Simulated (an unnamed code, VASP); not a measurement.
**One calculation of Cu2O, two programs**

```
Cu O
1.0
     4.24608    0.00000    0.00000
     0.00000    4.24608    0.00000
     0.00000    0.00000    4.24608
Cu O
4 2
Direct
  0.25000 0.25000 0.25000
  0.25000 0.75000 0.75000
  0.75000 0.75000 0.25000
  0.75000 0.25000 0.75000
  0.00000 0.00000 0.00000
  0.50000 0.50000 0.50000
```

Alike in both runs: task single point; functional HF; k mesh 4 × 4 × 4; no spin polarisation.

|  | VASP | unnamed code |
| --- | --- | --- |
| version | VASP 6.6.1 | unnamed code |
| potentials or method | VASP PAW PBE potentials, release 64 (Cu, O) | plane waves, PAW |
| plane-wave cutoff (eV) | 520 | 420 |
| occupations | gaussian, width 0.01 eV | fixed |
| valence electrons in the cell | 56 | 88 |

|  | VASP | unnamed code | unnamed code less VASP |
| --- | --- | --- | --- |
| gap on the k mesh at the Fermi level (eV) | 10.50 | 10.59 | +0.092 |
| pressure (GPa) | 15.6 | 14.8 | -0.76 |

VASP's potentials were made for PBE, not for HF. VASP's potentials hold 56 valence electrons a cell and the unnamed code's 88, so a difference there can come from the potentials and not from the codes. The unnamed code's warnings: stress exchange threshold loose, stress scf threshold loose.

Run times:

- unnamed code: 37 s of wall time on 4 threads of an Arm Neoverse V2, started by `dft run input.yaml --threads 4 --pin off --max-ram 7372MiB --backend cpu --events-out ev --progress --plain --runs-dir out`.

Each run was timed once on a host shared with other jobs, which can slow it. A time includes anything else that the run computed. The unnamed code was a development build. These times show the scale of the cost.
